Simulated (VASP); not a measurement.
# Re (P6_3/mmc) in VASP: notebook

Re is run at these levels: PBE; tasks: single point.

All numbers are computed with VASP 6.6.1; they aren't measurements. Logs are shortened: lines on timing, memory, paths and dates and some standing lists are left out, and cuts for length are marked.

### 1 The cell of the first run

The structure is hexagonal, space group P6_3/mmc (No. 194). The conventional cell has a = 2.718 Å, b = 2.718 Å, c = 4.393 Å, α = 90.00°, β = 90.00°, γ = 120.00°. Within 3.6 Å of Re (site symmetry -6m2) lie 12 Re at 2.70 to 2.72 Å.

### 2 Single point, PBE (14.05 Å³/atom)

File INCAR:

```
SYSTEM = Re
PREC     = Accurate       ! precision mode
ENCUT    = 520            ! plane-wave cutoff, eV
EDIFF    = 1E-6           ! SCF threshold, eV
ISMEAR   = 0              ! smearing method
SIGMA    = 0.1            ! smearing width, eV
LREAL    = .FALSE.        ! projectors in reciprocal space
LASPH    = .TRUE.         ! aspherical terms in the spheres
NELM     = 80             ! most SCF steps
ALGO     = Fast           ! electronic algorithm
ISIF     = 2              ! what is computed and relaxed
LWAVE    = .FALSE.        ! write WAVECAR
LCHARG   = .FALSE.        ! write CHGCAR
GGA      = PE             ! functional
NBANDS   = 14             ! bands
```

File KPOINTS:

```
regular mesh
0
G
  18 18 10
  0 0 0
```

File POSCAR:

```
Re
1.0
    2.7182408397      0.0000000000      0.0000000000
   -1.3591204198      2.3540656208      0.0000000000
    0.0000000000      0.0000000000      4.3925894360
Re
2
Direct
    0.3333333333      0.6666666667      0.2500000000
    0.6666666667      0.3333333333      0.7500000000
```

Potentials or basis: VASP PAW PBE potentials, release 64 (Re).

Launch:

```bash
$ cat potpaw_PBE.64/Re/POTCAR > POTCAR
$ mpirun -np 1 vasp_std > vasp.out
```

OUTCAR:

```text
SYSTEM = Re
   PREC = Accurate
   ENCUT = 520
   EDIFF = 1E-6
   ISMEAR = 0
   LREAL = .FALSE.
   LASPH = .TRUE.
   NELM = 80
   ISIF = 2
   GGA = PE

 ion  position               nearest neighbor table
   1  0.333  0.667  0.250-   2 2.70   2 2.70   2 2.70   2 2.70   2 2.70   2 2.70
   2  0.667  0.333  0.750-   1 2.70   1 2.70   1 2.70   1 2.70   1 2.70   1 2.70

  LATTYP: Found a hexagonal cell.
 ALAT       =     2.7182408397
 C/A-ratio  =     1.6159677141

  Lattice vectors:

 A1 = (   2.7182408397,   0.0000000000,   0.0000000000)
 A2 = (  -1.3591204198,   2.3540656208,   0.0000000000)
 A3 = (   0.0000000000,   0.0000000000,   4.3925894360)

Analysis of symmetry for initial positions (statically):
=====================================================================
 Subroutine PRICEL returns:
 Original cell was already a primitive cell.

 Routine SETGRP: Setting up the symmetry group for a
 hexagonal supercell.

 Subroutine GETGRP returns: Found 24 space group operations
 (whereof 12 operations were pure point group operations)
 out of a pool of 24 trial point group operations.

The static configuration has the point symmetry D_3d.
 The point group associated with its full space group is D_6h.

Analysis of symmetry for dynamics (positions and initial velocities):
=====================================================================
 Subroutine PRICEL returns:
 Original cell was already a primitive cell.

 Routine SETGRP: Setting up the symmetry group for a
 hexagonal supercell.

 Subroutine GETGRP returns: Found 24 space group operations
 (whereof 12 operations were pure point group operations)
 out of a pool of 24 trial point group operations.

The dynamic configuration has the point symmetry D_3d.
 The point group associated with its full space group is D_6h.

 Subroutine INISYM returns: Found 24 space group operations
 (whereof 12 operations are pure point group operations),
 and found     1 'primitive' translations

----------------------------------------------------------------------------------------

                                     Primitive cell

  volume of cell :      28.1078

  direct lattice vectors                    reciprocal lattice vectors
     2.718240840  0.000000000  0.000000000     0.367884988  0.212398497  0.000000000
    -1.359120420  2.354065621  0.000000000     0.000000000  0.424796994  0.000000000
     0.000000000  0.000000000  4.392589436     0.000000000  0.000000000  0.227656150

  length of vectors
     2.718240840  2.718240840  4.392589436     0.424796994  0.424796994  0.227656150

  position of ions in fractional coordinates (direct lattice)
     0.333333333  0.666666667  0.250000000
     0.666666667  0.333333333  0.750000000

  ion indices of the primitive-cell ions
   primitive index   ion index
                 1           1
                 2           2

----------------------------------------------------------------------------------------

 KPOINTS: regular mesh

Automatic generation of k-mesh.
 Grid dimensions read from file:
 generate k-points for:   18   18   10

 Generating k-lattice:

  Cartesian coordinates                     Fractional coordinates (reciprocal lattice)
     0.020438055  0.011799917  0.000000000     0.055555556  0.000000000  0.000000000
     0.000000000  0.023599833  0.000000000     0.000000000  0.055555556  0.000000000
     0.000000000  0.000000000  0.022765615     0.000000000  0.000000000  0.100000000

  Length of vectors
     0.023599833  0.023599833  0.022765615

  Shift w.r.t. Gamma in fractional coordinates (k-lattice)
     0.000000000  0.000000000  0.000000000

 Subroutine IBZKPT returns following result:
 ===========================================

 Found    222 irreducible k-points:

 Following reciprocal coordinates:
            Coordinates               Weight
  0.000000  0.000000  0.000000      1.000000
  0.055556 -0.000000  0.000000      6.000000
  0.111111 -0.000000  0.000000      6.000000
  0.166667  0.000000  0.000000      6.000000
  0.222222  0.000000  0.000000      6.000000
  0.277778  0.000000  0.000000      6.000000
[... 16 lines left out ...]
  0.333333  0.111111  0.000000     12.000000
  0.388889  0.111111  0.000000     12.000000
 [... further k-points ...]
   k-points           NKPTS =    222   k-points in BZ     NKDIM =    222   number of bands    NBANDS=     14
   number of dos      NEDOS =    301   number of ions     NIONS =      2
   total plane-waves  NPLWV =  14400
   dimension x,y,z NGX =    20 NGY =   20 NGZ =   36
   dimension x,y,z NGXF=    40 NGYF=   40 NGZF=   72
   ions per type =               2
   NGX,Y,Z   is equivalent  to a cutoff of  12.23, 12.23, 13.62 a.u.
   NGXF,Y,Z  is equivalent  to a cutoff of  24.46, 24.46, 27.25 a.u.
 SYSTEM =  Re
   PREC   = accura    normal or accurate (medium, high low for compatibility)
   ISTART =      0    job   : 0-new  1-cont  2-samecut
   ICHARG =      2    charge: 1-file 2-atom 10-const
   ISPIN  =      1    spin polarized calculation?
   LNONCOLLINEAR =      F non collinear calculations
   LSORBIT =      F    spin-orbit coupling
   LASPH  =      T    aspherical Exc in radial PAW
   ENCUT  =  520.0 eV  38.22 Ry    6.18 a.u.   5.05  5.05  8.17*2*pi/ulx,y,z
   NELM   =     80;   NELMIN=  2; NELMDL= -5     # of ELM steps
   EDIFF  = 0.1E-05   stopping-criterion for ELM
   LREAL  =      F    real-space projection
   EDIFFG = 0.1E-04   stopping-criterion for IOM
   NSW    =      0    number of steps for IOM
   IBRION =     -1    ionic relax: 0-MD 1-quasi-New 2-CG
   NFREE  =      0    steps in history (QN), initial steepest desc. (CG)
   ISIF   =      2    stress and relaxation
   ISYM   =      2    0-nonsym 1-usesym 2-fastsym
   POTIM  = 0.5000    time-step for ionic-motion
   TEBEG  =    0.0;   TEEND  =   0.0 temperature during run
   PSTRESS=    0.0 pullay stress
   NELECT =      14.0000    total number of electrons
   NUPDOWN=      -1.0000    fix difference up-down
   EMIN   =  10.00;   EMAX   =-10.00  energy-range for DOS
   EFERMI =   0.00;   METHOD = LEGACY
   ISMEAR =     0;   SIGMA  =   0.10  broadening in eV -4-tet -1-fermi 0-gaus
   EFERMI_NEDOS =   21; number of points for ismear=-14 and -15
   IALGO  =     68    algorithm
   IMIX   =      4    mixing-type and parameters
     AMIX     =   0.40;   BMIX     =  1.00
     AMIX_MAG =   1.60;   BMIX_MAG =  1.00
  volume/ion in A,a.u.               =      14.05        94.84
  Fermi-wavevector in a.u.,A,eV,Ry     =   1.297702  2.452302 22.912643  1.684032
  Thomas-Fermi vector in A             =   2.429078
   LORBIT       =      0    0 simple, 1 ext, 2 COOP (PROOUT), +10 PAW based schemes
   GGA     = PE    functional components
   LHFCALC =     F    Hartree Fock is set to
   AEXX    =    0.0000 exact exchange contribution
   IVDW    =     0    specifies the selected vdW correction
   LEPSILON=     F    determine dielectric tensor
   LRPA    =     F    only Hartree local field effects (RPA)
 non-spin polarized calculation
 RMM-DIIS sequential band-by-band and
 Gauss-broadening in eV      SIGMA  =   0.10
  energy-cutoff  :      520.00
  volume of cell :       28.11
 maximum number of plane-waves:       780
   NGX = 11   NGY = 11   NGZ = 17

 number of electron      14.0000000 magnetization

 Free energy of the ion-electron system (eV)
  ---------------------------------------------------
  ext. energy  EPLUGINS =         0.00000000
  ---------------------------------------------------
  free energy    TOTEN  =       -24.71976616 eV

  energy without entropy =      -24.71198684  energy(sigma->0) =      -24.71587650

 E-fermi :   8.4542     XC(G=0): -13.9851

 val. band max:        8.4475260439   @ k =   0.4444   0.1111   0.4000
 cond. band min:       8.4542841182   @ k =   0.3889   0.0556   0.2000
 fundamental gap:      0.0067580743
 Fermi energy:         8.4542292272

 k-point     1 :       0.0000    0.0000    0.0000
  band No.  band energies     occupation
      1      -1.7193      2.00000
      2       1.4949      2.00000
      3       6.7566      2.00000
      4       6.7605      2.00000
      5       6.7605      2.00000
      6       7.6600      2.00000
      7       7.6600      2.00000
      8       8.6600      0.00361
      9       8.6600      0.00361
     10       9.1808      0.00000
     11      12.0451      0.00000
     12      12.0451      0.00000
     13      19.1007      0.00000
     14      22.6715      0.00000

 k-point     2 :       0.0556   -0.0000    0.0000
  band No.  band energies     occupation
      1      -1.5851      2.00000
      2       1.6217      2.00000
      3       6.3672      2.00000
      4       6.8842      2.00000
      5       7.1031      2.00000
      6       7.5609      2.00000
      7       7.7771      2.00000
      8       8.3967      1.58439
      9       8.5524      0.16507
     10       8.8184      0.00000
     11      12.1202      0.00000
     12      12.6723      0.00000
     13      19.1033      0.00000
     14      22.9771      0.00000

 k-point     3 :       0.1111   -0.0000    0.0000
  band No.  band energies     occupation
      1      -1.1949      2.00000
      2       1.9772      2.00000
      3       5.9106      2.00000
      4       7.2363      2.00000
      5       7.2509      2.00000
      6       7.4350      2.00000
      7       7.5392      2.00000
      8       8.1239      2.00000
      9       8.2704      1.99067
     10       8.5347      0.25510
     11      12.3073      0.00000
     12      13.9366      0.00000
     13      19.0711      0.00000
     14      23.8274      0.00000

 k-point     4 :       0.1667    0.0000    0.0000
  band No.  band energies     occupation
      1      -0.5874      2.00000
      2       2.4672      2.00000
      3       5.4702      2.00000
      4       6.3557      2.00000
      5       6.9005      2.00000
      6       7.8476      2.00000
      7       7.8958      2.00000
      8       8.0222      2.00000
      9       8.2510      1.99595
     10       8.6845      0.00113
     11      12.5330      0.00000
     12      15.3687      0.00000
     13      18.9370      0.00000
     14      24.9513      0.00000

 k-point     5 :       0.2222    0.0000    0.0000
  band No.  band energies     occupation
      1       0.1663      2.00000
      2       2.8673      2.00000
      3       5.2415      2.00000
      4       5.3563      2.00000
      5       6.6160      2.00000
      6       7.4991      2.00000
      7       7.9418      2.00000
      8       8.6499      0.00566
      9       8.6853      0.00108
     10       9.4305      0.00000
     11      12.7419      0.00000
[... 276 lines left out ...]
 k-point    22 :       0.2778    0.1111    0.0000
  band No.  band energies     occupation
      1       2.0053      2.00000
      2       3.1033      2.00000
      3       3.7503      2.00000
      4       5.1891      2.00000
      5       6.3607      2.00000
      6       6.9619      2.00000
      7       7.5768      2.00000
      8       9.8988      0.00000
      9      11.1749      0.00000
     10      12.2815      0.00000
     11      12.7768      0.00000
     12      18.3388      0.00000
     13      20.1689      0.00000
     14      21.1213      0.00000

 k-point    23 :       0.3333    0.1111    0.0000
  band No.  band energies     occupation
      1       2.4481      2.00000
      2       2.8400      2.00000
      3       3.2805      2.00000
      4       5.6537      2.00000
      5       6.2556      2.00000
      6       7.2517      2.00000
      7       7.4477      2.00000
      8      10.8815      0.00000
      9      12.0062      0.00000
     10      12.8189      0.00000
     11      13.4432      0.00000
     12      18.5668      0.00000
     13      19.1892      0.00000
     14      21.2997      0.00000

 k-point    24 :       0.3889    0.1111    0.0000
  band No.  band energies     occupation
      1       2.5728      2.00000
      2       2.7298      2.00000
      3       2.9917      2.00000
      4       6.1206      2.00000
      5       6.2266      2.00000
      6       7.0099      2.00000
      7       7.8056      2.00000
      8      11.8836      0.00000
      9      12.5302      0.00000
     10      12.8403      0.00000
     11      14.5083      0.00000
     12      17.4129      0.00000
     13      19.1777      0.00000
     14      20.1664      0.00000

 [... further k-points ...]

------------------------ aborting loop because EDIFF is reached ----------------------------------------

  FORCE on cell =-STRESS in cart. coord.  units (eV):
  Direction    XX          YY          ZZ          XY          YZ          ZX
  --------------------------------------------------------------------------------------
  -------------------------------------------------------------------------------------
  Total        4.5279334      4.5279334      4.5203277      0.0000000      0.0000000     -0.0000000
  in kB      258.0973257    258.0973257    257.6637928      0.0000000      0.0000000     -0.0000000
  external PRESSURE =     257.9528148 kB  Pullay stress =       0.0000000 kB

 VOLUME and BASIS-vectors are now :
 -----------------------------------------------------------------------------
  energy-cutoff  :      520.00
  volume of cell :       28.11
      direct lattice vectors                 reciprocal lattice vectors
     2.718240840  0.000000000  0.000000000     0.367884988  0.212398497  0.000000000
    -1.359120420  2.354065621  0.000000000     0.000000000  0.424796994  0.000000000
     0.000000000  0.000000000  4.392589436     0.000000000  0.000000000  0.227656150

 POSITION                                       TOTAL-FORCE (eV/Angst)
 -----------------------------------------------------------------------------------
     -0.00000      1.56938      1.09815         0.000000      0.000000      0.000000
      1.35912      0.78469      3.29444        -0.000000     -0.000000      0.000000
 -----------------------------------------------------------------------------------
    total drift:                               -0.000000      0.000000     -0.000000

  FREE ENERGIE OF THE ION-ELECTRON SYSTEM (eV)
  ---------------------------------------------------
  free  energy   TOTEN  =       -24.7197661638 eV

  energy  without entropy=      -24.7119868391  energy(sigma->0) =      -24.71587650
```

Run time: 73 s. Hardware: 1 thread of Intel Xeon 6975P-C (Granite Rapids), shared host; peak memory 0.2 GiB.

Results:

| Property | Result |
| --- | --- |
| Free energy | -24.7198 eV |
| Pressure | 25.8 GPa |
| Band gap on the k mesh | zero (bands 7 and 8 overlap by 3.44 eV) |

Caveat: the cell stands under pressure; spin-orbit coupling is left out, which moves the levels of the heavy elements.

### 3 Single point, PBE (14.50 Å³/atom)

This run uses another cell than the first one, of 14.50 Å³/atom.

File INCAR:

```
SYSTEM = Re
PREC = Accurate
ENCUT = 520
EDIFF = 1E-6
ISMEAR = 0
SIGMA = 0.1
LREAL = .False.
LASPH = .True.
NELM = 60
ALGO = Normal
ISIF = 2
LWAVE = .False.
LCHARG = .False.
GGA = PE
NBANDS = 14
```

File KPOINTS:

```
Automatic mesh
0
Gamma
  18 18 10
  0 0 0
```

File POSCAR:

```
Re
1.0
    2.7468560040      0.0000000000      0.0000000000
   -1.3734280020      2.3788470800      0.0000000000
    0.0000000000      0.0000000000      4.4388306177
Re
2
Direct
    0.3333333333      0.6666666667      0.2500000000
    0.6666666667      0.3333333333      0.7500000000
```

Potentials or basis: VASP PAW PBE potentials, release 64 (Re).

Launch:

```bash
$ cat potpaw_PBE.64/Re/POTCAR > POTCAR
$ mpirun -np 1 vasp_std > vasp.out
```

OUTCAR:

```text
SYSTEM = Re
   PREC = Accurate
   ENCUT = 520
   EDIFF = 1E-6
   ISMEAR = 0
   LREAL = .False.
   LASPH = .True.
   NELM = 60
   ISIF = 2
   GGA = PE

 ion  position               nearest neighbor table
   1  0.333  0.667  0.250-   2 2.73   2 2.73   2 2.73   2 2.73   2 2.73   2 2.73
   2  0.667  0.333  0.750-   1 2.73   1 2.73   1 2.73   1 2.73   1 2.73   1 2.73

  LATTYP: Found a hexagonal cell.
 ALAT       =     2.7468560040
 C/A-ratio  =     1.6159677141

  Lattice vectors:

 A1 = (   2.7468560040,   0.0000000000,   0.0000000000)
 A2 = (  -1.3734280020,   2.3788470800,   0.0000000000)
 A3 = (   0.0000000000,   0.0000000000,   4.4388306177)

Analysis of symmetry for initial positions (statically):
=====================================================================
 Subroutine PRICEL returns:
 Original cell was already a primitive cell.

 Routine SETGRP: Setting up the symmetry group for a
 hexagonal supercell.

 Subroutine GETGRP returns: Found 24 space group operations
 (whereof 12 operations were pure point group operations)
 out of a pool of 24 trial point group operations.

The static configuration has the point symmetry D_3d.
[... 179 lines left out ...]
      8       8.2597      0.00325
      9       8.2597      0.00325
     10       8.7060      0.00000
     11      11.4963      0.00000
     12      11.4963      0.00000
     13      18.2707      0.00000
     14      22.2358      0.00000
[... 377 lines left out ...]
      1       2.3934      2.00000
      2       2.5222      2.00000
      3       2.8297      2.00000
      4       5.7580      2.00000
      5       5.9346      2.00000
      6       6.6605      2.00000
      7       7.4259      2.00000
      8      11.3335      0.00000
      9      11.9494      0.00000
     10      12.2385      0.00000
     11      13.8301      0.00000
     12      16.6464      0.00000
     13      18.4132      0.00000
     14      19.4641      0.00000

 [... further k-points ...]

------------------------ aborting loop because EDIFF is reached ----------------------------------------

  FORCE on cell =-STRESS in cart. coord.  units (eV):
  Direction    XX          YY          ZZ          XY          YZ          ZX
  --------------------------------------------------------------------------------------
  -------------------------------------------------------------------------------------
  Total        2.0928977      2.0928977      2.0790267     -0.0000000     -0.0000000     -0.0000000
  in kB      115.6079207    115.6079207    114.8417095     -0.0000000     -0.0000000     -0.0000000
  external PRESSURE =     115.3525170 kB  Pullay stress =       0.0000000 kB

 VOLUME and BASIS-vectors are now :
 -----------------------------------------------------------------------------
  energy-cutoff  :      520.00
  volume of cell :       29.00
      direct lattice vectors                 reciprocal lattice vectors
     2.746856004  0.000000000  0.000000000     0.364052574  0.210185852  0.000000000
    -1.373428002  2.378847080  0.000000000     0.000000000  0.420371704  0.000000000
     0.000000000  0.000000000  4.438830618     0.000000000  0.000000000  0.225284559

 POSITION                                       TOTAL-FORCE (eV/Angst)
 -----------------------------------------------------------------------------------
     -0.00000      1.58590      1.10971        -0.000000      0.000000      0.000000
      1.37343      0.79295      3.32912         0.000000     -0.000000      0.000000
 -----------------------------------------------------------------------------------
    total drift:                               -0.000000      0.000000     -0.000000

  FREE ENERGIE OF THE ION-ELECTRON SYSTEM (eV)
  ---------------------------------------------------
  free  energy   TOTEN  =       -24.8239070015 eV

  energy  without entropy=      -24.8157946714  energy(sigma->0) =      -24.81985084
```

Wall time 73 s (1 thread of Intel Xeon 6975P-C (Granite Rapids), shared host); peak memory 0.2 GiB.

What came out:

- Free energy: -24.8239 eV
- Pressure: 11.5 GPa
- Band gap on the k mesh: zero (bands 7 and 8 overlap by 3.25 eV)

Caveat: the cell stands under pressure; spin-orbit coupling is left out, which moves the levels of the heavy elements.

(Continued in part 2 of 2.)
